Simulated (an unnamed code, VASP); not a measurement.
# PtSe2 in VASP and in the unnamed code

```
Pt Se
1.0
     3.72130    0.00000    0.00000
    -1.86065    3.22274    0.00000
     0.00000    0.00000   30.06206
Pt Se
1 2
Direct
  0.00000 0.00000 0.29938
  0.33333 0.66667 0.34290
  0.66667 0.33333 0.25586
```

Change from the starting cell: hydrostatic strain +0.5%.

Alike in both runs: task single point; functional PBE; k mesh 12 × 12 × 1; occupations fermi-dirac, width 0.02 eV; no spin polarisation.

|  | VASP | unnamed code |
| --- | --- | --- |
| version | VASP 6.6.1 | unnamed code |
| potentials or method | VASP PAW PBE potentials, release 64 (Pt, Se) | plane waves, PAW |
| plane-wave cutoff (eV) | 520 | 420 |
| valence electrons in the cell | 22 | 50 |

The unnamed code gave:

| Quantity | Value |
| --- | --- |
| gap on the k mesh at the Fermi level (eV) | 1.41 |
| rms of the force components (eV/Å) | 0.080 |

**Question.** What did VASP give for the same quantities?

**Answer.** gap on the k mesh at the Fermi level (eV): 1.40; rms of the force components (eV/Å): 0.079.

Atom by atom the forces differ by 0.001 eV/Å (rms over components). VASP's potentials hold 22 valence electrons a cell and the unnamed code's 50, so a difference there can come from the potentials and not from the codes.

Spin-orbit coupling is off throughout.

How long it took:

- unnamed code: 4.8 s of wall time on 4 threads of an Arm Neoverse V2, started by `dft run input.yaml --threads 4 --pin off --max-ram 5529MiB --backend cpu --events-out ev --progress --plain --runs-dir out`.

Each time is that of a single run on a host shared with other jobs, which can slow it. A run may also have computed things that aren't shown. The unnamed code was a development build.
